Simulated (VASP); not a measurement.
Wanted: the native input for a VASP 6.6.1 run.

| Quantity | Value |
| --- | --- |
| Task | single point |
| Functional | PBE |
| Dispersion | D3(BJ) |
| Potentials or basis | VASP PAW PBE potentials, release 64 (C, O, H) |
| Cutoff | 520 eV |
| k mesh | 1 × 1 × 1 |
| Occupations | gaussian, width 0.005 eV |
| Spin | no spin polarisation |
| Dipole correction | no |
| Further INCAR settings | ALGO = Normal; EDIFF = 1e-06; NBANDS = 14; ISYM = 0 |

The structure of COH2 lies in POSCAR:

```
H2CO
1.0
   14.0000000000      0.0000000000      0.0000000000
    0.0000000000     14.5000000000      0.0000000000
    0.0000000000      0.0000000000     15.0000000000
C O H
1 1 2
Direct
    0.4843715529      0.4927976302      0.5000057274
    0.5693039854      0.4782244802      0.4990519869
    0.4309030360      0.4356084060      0.5012058527
    0.4545673307      0.5642764448      0.4997375367
```

The input as run:

INCAR

```
SYSTEM = H2CO
ALGO = Normal ; EDIFF = 1E-6
ENCUT = 520 ; GGA = PE
ISIF = 2 ; ISMEAR = 0
ISYM = 0 ; IVDW = 12
LASPH = .TRUE. ; LCHARG = .TRUE.
LELF = .TRUE. ; LREAL = .FALSE.
LVHAR = .TRUE. ; LWAVE = .FALSE.
NBANDS = 14 ; NELM = 100
PREC = Accurate ; SIGMA = 0.005
```

KPOINTS

```
k-points
0
G
  1 1 1
  0 0 0
```

Potentials or basis: VASP PAW PBE potentials, release 64 (C, O, H).

Run with:

```bash
$ cat potpaw_PBE.64/C/POTCAR potpaw_PBE.64/O/POTCAR potpaw_PBE.64/H/POTCAR > POTCAR
$ mpirun -np 1 vasp_gam > vasp.out
```

Results of the run:

```json
{"Largest force": "0.539 eV/Å", "Gap between the frontier levels": "3.56 eV", "Dispersion energy per atom": "-0.007 eV"}
```

It took 4.3 min on 1 thread of AMD EPYC 7R43 64-Core Processor (Zen 3) (shared host), peak memory 1.8 GiB.
